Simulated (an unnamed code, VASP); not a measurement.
Pb in VASP and in the unnamed code

```xyz
2
Lattice="3.5220 0.0000 0.0000 -1.7610 3.0501 0.0000 0.0000 0.0000 5.7764" Properties=species:S:1:pos:R:3 pbc="T T T"
Pb    0.0000    2.0334    1.4441
Pb    1.7610    1.0167    4.3323
```

Alike in both runs: task single point; functional PBEsol; k mesh 12 × 12 × 6; occupations fermi-dirac, width 0.1 eV; no spin polarisation.

```csv
,VASP,unnamed code
version,VASP 6.6.1,unnamed code
potentials or method,"VASP PAW PBE potentials, release 64 (Pb_d)","plane waves (420 eV) with PAW, scalar-relativistic"
plane-wave cutoff (eV),520,420
valence electrons in the cell,28,28
```

```csv
,VASP,unnamed code,unnamed code less VASP
pressure (GPa),-1.8,-1.7,+0.07
"traceless stress, the component that is largest in VASP (GPa)",0.19,0.19,-0.003
```

VASP's potentials were made for PBE, not for PBEsol, and the unnamed code warns of the same on its side.

Neither program's run includes spin-orbit coupling.
